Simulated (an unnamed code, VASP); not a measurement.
## One calculation of Pd, two programs

The input INCAR:

```
PREC     = Accurate       # precision mode
ENCUT    = 520            # plane-wave cutoff, eV
EDIFF    = 1E-7           # SCF threshold, eV
ISMEAR   = -1             # smearing method
SIGMA    = 0.05           # smearing width, eV
LREAL    = F              # projectors in reciprocal space
LASPH    = T              # aspherical terms in the spheres
NELM     = 150            # most SCF steps
ALGO     = Normal         # electronic algorithm
ISIF     = 2              # what is computed and relaxed
LWAVE    = F              # write WAVECAR
LCHARG   = T              # write CHGCAR
ISPIN    = 2              # spin polarisation
MAGMOM   = 0.422 0.422    # initial moments
LORBIT   = 11             # projections on sites
LMAXMIX  = 4              # l up to which the mixer works
GGA      = CA             # functional
LELF     = T              # ELF
LVHAR    = T            
NBANDS   = 21             # bands
```

The input KPOINTS:

```
Automatic mesh
0
Gamma
  11 11 11
```

POSCAR

```
Pd
1.0
    0.0000000000      2.7709378238      2.7709378238
    2.7709378238      0.0000000000      2.7709378238
    2.7709378238      2.7709378238      0.0000000000
Pd
2
Direct
    0.1250000000      0.1250000000      0.1250000000
    0.8750000000      0.8750000000      0.8750000000
```

Input for the unnamed code:

```yaml
crystal:
  lattice:
    - [0.0, 2.7709378238, 2.7709378238]
    - [2.7709378238, 0.0, 2.7709378238]
    - [2.7709378238, 2.7709378238, 0.0]
  atoms:
    - { symbol: Pd, position: [0.125, 0.125, 0.125], spin: 0.422 }
    - { symbol: Pd, position: [0.875, 0.875, 0.875], spin: 0.422 }
hamiltonian:
  xc: lda
  pseudopotentials:
    kind: paw
    paw:
      Pd: "pseudopotentials/Pd.paw"
basis:
  ecutwfc: 420
  fft_grid_basis: typed
kpoints:
  mp_grid: { grid: [11, 11, 11], shift: [0, 0, 0] }
magnetization:
  spin_polarized: true
scf:
  occupations: { method: fermi_dirac, width: 0.05 }
  lower_state_search: "off"
output:
  stress: true
```

Alike in both runs: task single point; functional LDA; k mesh 11 × 11 × 11; occupations fermi-dirac, width 0.05 eV; collinear spin.

```csv
,VASP,unnamed code
version,VASP 6.6.1,unnamed code
potentials or method,"VASP PAW LDA potentials, release 64 (Pd), cutoff 520 eV","plane waves (420 eV) with PAW, scalar-relativistic"
valence electrons in the cell,20,36
```

|  | VASP | unnamed code | unnamed code less VASP |
| --- | --- | --- | --- |
| pressure (GPa) | 3.9 | 4.3 | +0.40 |
| net moment per atom (μB) | 0.40 | 0.44 | +0.045 |
| size of the moment on the site where the two differ most (μB) | 0.38 | 0.42 | +0.034 |

LDA's correlation is that of Perdew and Zunger in VASP and of Perdew and Wang (1992) in the unnamed code. Site moments also hang on the region over which each program counts them. VASP's potentials hold 20 valence electrons a cell and the unnamed code's 36, so a difference there can come from the potentials and not from the codes.
